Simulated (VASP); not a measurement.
# Rb2PbS2 (P4mm) in VASP: single point with PBE

Aim: the single point of Rb2PbS2 with PBE.

Everything below comes from runs of VASP 6.6.1. Logs are shortened: lines on timing, memory, paths and dates and some standing lists are left out, and cuts for length are marked.

### Step 1. The cell of the first run

It takes space group P4mm (No. 99, tetragonal). Conventional cell: a = 5.411 Å, b = 5.411 Å, c = 6.046 Å, α = 90.00°, β = 90.00°, γ = 90.00°. Within 4.3 Å of Rb (site symmetry 2mm) lie 4 S at 3.26 to 3.44 Å and 4 Rb at 3.83 Å and 4 Pb at 3.98 to 4.13 Å. Within 5.1 Å of Pb (site symmetry 4mm) lie 8 S at 3.91 to 4.04 Å and 8 Rb at 3.98 to 4.13 Å. S (site symmetry 4mm) has 1 S at 2.11 Å within 2.8 Å. S (site symmetry 4mm) has 1 S at 2.11 Å within 2.8 Å.

The cell was generated, and may not be a known phase.

### Step 2. Single point, PBE

File INCAR:

```
ALGO = Normal
EDIFF = 1E-6
ENCUT = 500
GGA = PE
GGA_COMPAT = F
ISIF = 2
ISMEAR = 0
LASPH = T
LCHARG = T
LELF = T
LREAL = F
LVHAR = T
LWAVE = F
NBANDS = 30
NELM = 120
PREC = Accurate
SIGMA = 0.15
```

File KPOINTS:

```
k-points
0
Gamma
  3 3 2
```

File POSCAR:

```
Rb2PbS2
1.0
    5.4110975306      0.0000000000      0.0000000000
    0.0000000000      5.4110975306      0.0000000000
    0.0000000000      0.0000000000      6.0462180413
Rb Pb S
2 1 2
Direct
    0.5000000000      0.0000000000      0.6475456658
    0.0000000000      0.5000000000      0.6475456658
    0.5000000000      0.5000000000      0.1638706820
    0.0000000000      0.0000000000      0.9490270169
    0.0000000000      0.0000000000      0.2974886296
```

Potentials or basis: VASP PAW PBE potentials, release 64 (Rb_sv, Pb_d, S).

Run with:

```sh
> cat potpaw_PBE.64/Rb_sv/POTCAR potpaw_PBE.64/Pb_d/POTCAR potpaw_PBE.64/S/POTCAR > POTCAR
> mpirun -np 1 vasp_std > vasp.out
```

OUTCAR:

```text
EDIFF = 1E-6
   ENCUT = 500
   GGA = PE
   ISIF = 2
   ISMEAR = 0
   LASPH = T
   LREAL = F
   NELM = 120
   PREC = Accurate

 ion  position               nearest neighbor table
   1  0.500  0.000  0.648-   4 3.26   4 3.26   5 3.44   5 3.44   2 3.83   2 3.83   2 3.83   2 3.83
                             3 3.98   3 3.98   3 4.13   3 4.13
   2  0.000  0.500  0.648-   4 3.26   4 3.26   5 3.44   5 3.44   1 3.83   1 3.83   1 3.83   1 3.83
                             3 3.98   3 3.98   3 4.13   3 4.13
   3  0.500  0.500  0.164-   1 3.98   2 3.98   1 3.98   2 3.98   1 4.13   1 4.13   2 4.13   2 4.13

   4  0.000  0.000  0.949-   5 2.11   2 3.26   1 3.26   2 3.26   1 3.26
   5  0.000  0.000  0.297-   4 2.11   2 3.44   1 3.44   2 3.44   1 3.44

  LATTYP: Found a simple tetragonal cell.
 ALAT       =     5.4110975306
 C/A-ratio  =     1.1173736949

  Lattice vectors:

 A1 = (   5.4110975306,   0.0000000000,   0.0000000000)
 A2 = (   0.0000000000,   5.4110975306,   0.0000000000)
 A3 = (   0.0000000000,   0.0000000000,   6.0462180413)

Analysis of symmetry for initial positions (statically):
=====================================================================
 Subroutine PRICEL returns:
 Original cell was already a primitive cell.

 Routine SETGRP: Setting up the symmetry group for a
 simple tetragonal supercell.

 Subroutine GETGRP returns: Found  8 space group operations
 (whereof  8 operations were pure point group operations)
 out of a pool of 16 trial point group operations.

The static configuration has the point symmetry C_4v.

Analysis of symmetry for dynamics (positions and initial velocities):
=====================================================================
 Subroutine PRICEL returns:
 Original cell was already a primitive cell.

 Routine SETGRP: Setting up the symmetry group for a
 simple tetragonal supercell.

 Subroutine GETGRP returns: Found  8 space group operations
 (whereof  8 operations were pure point group operations)
 out of a pool of 16 trial point group operations.

The dynamic configuration has the point symmetry C_4v.

 Subroutine INISYM returns: Found  8 space group operations
 (whereof  8 operations are pure point group operations),
 and found     1 'primitive' translations

----------------------------------------------------------------------------------------

                                     Primitive cell

  volume of cell :     177.0331

  direct lattice vectors                    reciprocal lattice vectors
     5.411097531  0.000000000  0.000000000     0.184805392  0.000000000  0.000000000
     0.000000000  5.411097531  0.000000000     0.000000000  0.184805392  0.000000000
     0.000000000  0.000000000  6.046218041     0.000000000  0.000000000  0.165392646

  length of vectors
     5.411097531  5.411097531  6.046218041     0.184805392  0.184805392  0.165392646

  position of ions in fractional coordinates (direct lattice)
     0.500000000  0.000000000  0.647545666
     0.000000000  0.500000000  0.647545666
     0.500000000  0.500000000  0.163870682
     0.000000000  0.000000000  0.949027017
     0.000000000  0.000000000  0.297488630

  ion indices of the primitive-cell ions
   primitive index   ion index
                 1           1
                 2           2
                 3           3
                 4           4
                 5           5

----------------------------------------------------------------------------------------

 KPOINTS: k-points

Automatic generation of k-mesh.
 Grid dimensions read from file:
 generate k-points for:    3    3    2

 Generating k-lattice:

  Cartesian coordinates                     Fractional coordinates (reciprocal lattice)
     0.061601797  0.000000000  0.000000000     0.333333333  0.000000000  0.000000000
     0.000000000  0.061601797  0.000000000     0.000000000  0.333333333  0.000000000
     0.000000000  0.000000000  0.082696323     0.000000000  0.000000000  0.500000000

  Length of vectors
     0.061601797  0.061601797  0.082696323

  Shift w.r.t. Gamma in fractional coordinates (k-lattice)
     0.000000000  0.000000000  0.000000000

 Subroutine IBZKPT returns following result:
 ===========================================

 Found      6 irreducible k-points:

 Following reciprocal coordinates:
            Coordinates               Weight
  0.000000  0.000000  0.000000      1.000000
  0.333333  0.000000  0.000000      4.000000
  0.333333  0.333333  0.000000      4.000000
  0.000000  0.000000  0.500000      1.000000
  0.333333  0.000000  0.500000      4.000000
  0.333333  0.333333  0.500000      4.000000
   k-points           NKPTS =      6   k-points in BZ     NKDIM =      6   number of bands    NBANDS=     30
   number of dos      NEDOS =    301   number of ions     NIONS =      5
   total plane-waves  NPLWV =  76800
   dimension x,y,z NGX =    40 NGY =   40 NGZ =   48
   dimension x,y,z NGXF=    80 NGYF=   80 NGZF=   96
   ions per type =               2   1   2
   NGX,Y,Z   is equivalent  to a cutoff of  12.29, 12.29, 13.20 a.u.
   NGXF,Y,Z  is equivalent  to a cutoff of  24.58, 24.58, 26.40 a.u.
 SYSTEM =  unknown system
   PREC   = accura    normal or accurate (medium, high low for compatibility)
   ISTART =      0    job   : 0-new  1-cont  2-samecut
   ICHARG =      2    charge: 1-file 2-atom 10-const
   ISPIN  =      1    spin polarized calculation?
   LNONCOLLINEAR =      F non collinear calculations
   LSORBIT =      F    spin-orbit coupling
   LASPH  =      T    aspherical Exc in radial PAW
   ENCUT  =  500.0 eV  36.75 Ry    6.06 a.u.   9.87  9.87 11.02*2*pi/ulx,y,z
   NELM   =    120;   NELMIN=  2; NELMDL= -5     # of ELM steps
   EDIFF  = 0.1E-05   stopping-criterion for ELM
   LREAL  =      F    real-space projection
   EDIFFG = 0.1E-04   stopping-criterion for IOM
   NSW    =      0    number of steps for IOM
   IBRION =     -1    ionic relax: 0-MD 1-quasi-New 2-CG
   NFREE  =      0    steps in history (QN), initial steepest desc. (CG)
   ISIF   =      2    stress and relaxation
   ISYM   =      2    0-nonsym 1-usesym 2-fastsym
   POTIM  = 0.5000    time-step for ionic-motion
   TEBEG  =    0.0;   TEEND  =   0.0 temperature during run
   PSTRESS=    0.0 pullay stress
   NELECT =      44.0000    total number of electrons
   NUPDOWN=      -1.0000    fix difference up-down
   EMIN   =  10.00;   EMAX   =-10.00  energy-range for DOS
   EFERMI =   0.00;   METHOD = LEGACY
   ISMEAR =     0;   SIGMA  =   0.15  broadening in eV -4-tet -1-fermi 0-gaus
   EFERMI_NEDOS =   21; number of points for ismear=-14 and -15
   IALGO  =     38    algorithm
   IMIX   =      4    mixing-type and parameters
     AMIX     =   0.40;   BMIX     =  1.00
     AMIX_MAG =   1.60;   BMIX_MAG =  1.00
  volume/ion in A,a.u.               =      35.41       238.94
  Fermi-wavevector in a.u.,A,eV,Ry     =   1.029297  1.945090 14.414735  1.059453
  Thomas-Fermi vector in A             =   2.163338
   LORBIT       =      0    0 simple, 1 ext, 2 COOP (PROOUT), +10 PAW based schemes
   GGA     = PE    functional components
   LHFCALC =     F    Hartree Fock is set to
   AEXX    =    0.0000 exact exchange contribution
   IVDW    =     0    specifies the selected vdW correction
   LEPSILON=     F    determine dielectric tensor
   LRPA    =     F    only Hartree local field effects (RPA)
 non-spin polarized calculation
 Gauss-broadening in eV      SIGMA  =   0.15
  energy-cutoff  :      500.00
  volume of cell :      177.03
 maximum number of plane-waves:      4510
 NGX is ok and might be reduce to    40

 number of electron      43.9999999 magnetization

 Free energy of the ion-electron system (eV)
  ---------------------------------------------------
  ext. energy  EPLUGINS =         0.00000000
  ---------------------------------------------------
  free energy    TOTEN  =       -14.48584387 eV

  energy without entropy =      -14.43204136  energy(sigma->0) =      -14.45894261

 E-fermi :   2.5268     XC(G=0):  -8.0440

 val. band max:        2.4873503828   @ k =   0.3333   0.3333   0.0000
 cond. band min:       2.5436460422   @ k =   0.3333   0.0000   0.5000
 fundamental gap:      0.0562956593
 Fermi energy:         2.5267716475

 k-point     1 :       0.0000    0.0000    0.0000
  band No.  band energies     occupation
      1     -24.9692      2.00000
      2     -24.8767      2.00000
      3     -15.1110      2.00000
      4     -15.0965      2.00000
      5     -14.9274      2.00000
      6     -14.9274      2.00000
[... 22 lines left out ...]
     29       6.0549      0.00000
     30       7.4064      0.00000

 k-point     2 :       0.3333    0.0000    0.0000
  band No.  band energies     occupation
      1     -24.9457      2.00000
      2     -24.8995      2.00000
      3     -15.1099      2.00000
      4     -15.0971      2.00000
      5     -14.9283      2.00000
      6     -14.9273      2.00000
[... 22 lines left out ...]
     29       7.3808      0.00000
     30       7.4586      0.00000

 k-point     3 :       0.3333    0.3333    0.0000
  band No.  band energies     occupation
      1     -24.9335      2.00000
      2     -24.9104      2.00000
      3     -15.1087      2.00000
      4     -15.0986      2.00000
      5     -14.9282      2.00000
      6     -14.9282      2.00000
[... 22 lines left out ...]
     29       7.9178      0.00000
     30       8.1235      0.00000

 k-point     4 :       0.0000    0.0000    0.5000
  band No.  band energies     occupation
      1     -24.9690      2.00000
      2     -24.8766      2.00000
      3     -15.1114      2.00000
      4     -15.0965      2.00000
      5     -14.9280      2.00000
      6     -14.9280      2.00000
[... 22 lines left out ...]
     29       7.1133      0.00000
     30       7.9771      0.00000

 k-point     5 :       0.3333    0.0000    0.5000
  band No.  band energies     occupation
      1     -24.9456      2.00000
      2     -24.8994      2.00000
      3     -15.1101      2.00000
      4     -15.0971      2.00000
      5     -14.9279      2.00000
      6     -14.9279      2.00000
[... 22 lines left out ...]
     29       7.3530      0.00000
     30       7.9982      0.00000

 k-point     6 :       0.3333    0.3333    0.5000
  band No.  band energies     occupation
      1     -24.9334      2.00000
      2     -24.9103      2.00000
      3     -15.1088      2.00000
      4     -15.0985      2.00000
      5     -14.9278      2.00000
      6     -14.9277      2.00000
[... 22 lines left out ...]
     29       7.8584      0.00000
     30       8.1646      0.00000

------------------------ aborting loop because EDIFF is reached ----------------------------------------

  FORCE on cell =-STRESS in cart. coord.  units (eV):
  Direction    XX          YY          ZZ          XY          YZ          ZX
  --------------------------------------------------------------------------------------
  -------------------------------------------------------------------------------------
  Total        0.1421600      0.1421600     -0.1859946      0.0000000      0.0000000      0.0000000
  in kB        1.2865701      1.2865701     -1.6832805      0.0000000      0.0000000      0.0000000
  external PRESSURE =       0.2966199 kB  Pullay stress =       0.0000000 kB

 VOLUME and BASIS-vectors are now :
 -----------------------------------------------------------------------------
  energy-cutoff  :      500.00
  volume of cell :      177.03
      direct lattice vectors                 reciprocal lattice vectors
     5.411097531  0.000000000  0.000000000     0.184805392  0.000000000  0.000000000
     0.000000000  5.411097531  0.000000000     0.000000000  0.184805392  0.000000000
     0.000000000  0.000000000  6.046218041     0.000000000  0.000000000  0.165392646

 POSITION                                       TOTAL-FORCE (eV/Angst)
 -----------------------------------------------------------------------------------
      2.70555      0.00000      3.91520         0.000000      0.000000     -0.003341
      0.00000      2.70555      3.91520        -0.000000      0.000000     -0.003341
      2.70555      2.70555      0.99080        -0.000000     -0.000000     -0.032430
      0.00000      0.00000      5.73802        -0.000000      0.000000      0.079724
      0.00000      0.00000      1.79868        -0.000000      0.000000     -0.040613
 -----------------------------------------------------------------------------------
    total drift:                               -0.000000      0.000000      0.000273

  FREE ENERGIE OF THE ION-ELECTRON SYSTEM (eV)
  ---------------------------------------------------
  free  energy   TOTEN  =       -14.4858438667 eV

  energy  without entropy=      -14.4320413592  energy(sigma->0) =      -14.45894261
```

Run time: 38 s. Hardware: 1 thread of Intel Xeon 8481C, shared host; peak memory 0.26 GiB.

Results:

```yaml
Free_energy: -14.4858 eV
Pressure: 0.0 GPa
Largest_force: 0.080 eV/Å
Band_gap_on_the_k_mesh: zero (bands 22 and 23 overlap by 0.07 eV)
```

Forces in eV/Å, atoms in the order of the input:
```
Rb   0.000  0.000 -0.003
Rb   0.000  0.000 -0.003
Pb   0.000  0.000 -0.032
S    0.000  0.000  0.080
S    0.000  0.000 -0.041
```

Stress tensor (GPa, compression positive):
```
 0.13  0.00  0.00
 0.00  0.13  0.00
 0.00  0.00 -0.17
```

Levels at points of the mesh, in eV from the Fermi level:
| k point | band 19 | band 20 | band 21 | band 22 | band 23 | band 24 | band 25 | band 26 |
| --- | --- | --- | --- | --- | --- | --- | --- | --- |
| (0.00, 0.00, 0.00) | -3.46 | -1.17 | -1.17 | 0.09 | 1.14 | 1.14 | 1.38 | 3.05 |
| (0.00, 0.00, 0.50) | -3.65 | -1.32 | -0.83 | -0.83 | 0.46 | 0.96 | 0.96 | 3.71 |

Caveat: the k points lie up to 0.52 Å⁻¹ apart; spin-orbit coupling is left out, which moves the levels of the heavy elements.

The gap in the log of VASP goes by the Fermi energy; the results here count the filled bands.